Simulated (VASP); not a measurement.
Runs of VASP 6.6.1 on Cr. The structure is that of space group Fm-3m (No. 225), or close to it. The cells are those of the table. 

```csv
cell,gap on the mesh (eV),pressure (GPa)
"a = 2.625, b = 2.625, c = 2.648 Å, angles 59.7, 59.7, 60.6°, 1 atom",none,-24.2
"a = 2.622, b = 2.622, c = 2.641 Å, angles 59.8, 59.8, 60.5°, 1 atom",none,(a)
"a = 2.576, b = 2.576, c = 2.550 Å, angles 60.3, 60.3, 59.3°, 1 atom",none,-10.7
"a = 2.596, b = 2.596, c = 2.589 Å, angles 60.1, 60.1, 59.8°, 1 atom",none,-16.8
"a = 2.628, b = 2.628, c = 2.654 Å, angles 59.7, 59.7, 60.7°, 1 atom",none,(b)
```

Alike in all rows: task single point; level PBEsol; potentials or basis VASP PAW PBE potentials, release 64 (Cr_pv); no spin polarisation; k mesh 22 × 22 × 22; cutoff (eV) 520; smearing gaussian 0.15 eV.

**Question.** Estimate the missing entries.

**Answer.** (a) -23.4; (b) -25.0.

Caveats: the PAW data sets were made with another functional, which shifts forces and pressure a little; the run has no spin polarisation; the cell stands under tension (at least some runs); the stress differs along the axes, from -13 to -7 GPa (at least some runs); the stress differs along the axes, from -29 to -23 GPa (at least some runs).

A gap of «none» marks levels without a gap at the run's occupations.

Timing: 5 timed runs behind this (PBEsol single point) took 60 to 71 s of wall time each (median 62 s), on one MPI rank of AMD EPYC 9R45 (Zen 5). Launch command: `mpirun -np 1 vasp_std > vasp.out`. The hosts were shared with other jobs, which can slow a run.
